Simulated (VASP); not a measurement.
Crystal: ZrC.

```
Zr C
1.0
     2.89336    0.00000    0.00000
     0.00000    2.89336    0.00000
     0.00000    0.00000    3.76737
Zr C
1 1
Direct
  0.50000 0.50000 0.04105
  0.00000 0.00000 0.53743
```

The cell was generated, and may not be a known phase.

- Program: VASP 6.6.1
- Task: relaxation of cell and atoms
- Functional: PBE
- Potentials or basis: VASP PAW PBE potentials, release 64 (Zr_sv, C)
- Cutoff: 600 eV
- k mesh: 6 × 6 × 4
- Occupations: gaussian, width 0.1 eV
- Spin: no spin polarisation

At the start: pressure -24.3 GPa; volume 15.77 Å³/atom.

Q: How do energy, volume and symmetry change on relaxing?

A: Over 9 steps the energy falls by 645.6 meV/atom and the volume is 12.48 Å³/atom (-20.9 %); space group P4/mmm (No. 123, to 0.1 Å) before and after.

Step by step:
| step | energy change (eV) | largest force (eV/Å) | pressure (GPa) | volume (Å³) |
| --- | --- | --- | --- | --- |
| 1 | 0.0000 | 0.0193 | -24.31 | 31.54 |
| 2 | -0.9062 | 0.0431 | 39.43 | 21.40 |
| 3 | -1.2651 | 0.0884 | 7.30 | 24.10 |
| 4 | -1.2671 | 0.0847 | 2.85 | 24.61 |
| 5 | -1.2687 | 0.0853 | 4.33 | 24.43 |
| 6 | -1.2832 | 0.0230 | -2.64 | 25.33 |
| 7 | -1.2910 | 0.0438 | -0.18 | 24.99 |
| 8 | -1.2910 | 0.0445 | -0.10 | 24.98 |
| 9 | -1.2912 | 0.0226 | 0.11 | 24.95 |

Final structure:
```
Zr C
1.0
     2.84838    0.00000    0.00000
     0.00000    2.84838    0.00000
     0.00000    0.00000    3.07546
Zr C
1 1
Direct
  0.50000 0.50000 0.03985
  0.00000 0.00000 0.53863
```

Caveat: the k points lie up to 0.51 Å⁻¹ apart in the final cell, too coarse for converged energies and pressures of a metal; the volume moved by over 15 % at a fixed basis, so the end points are rough.

The PBE cell relaxation behind this (2 atoms in its input) took 59 s (wall time) on one MPI rank of Intel Xeon 8481C. Command: `mpirun -np 1 vasp_std > vasp.out`. The host was shared, so the time is rough.
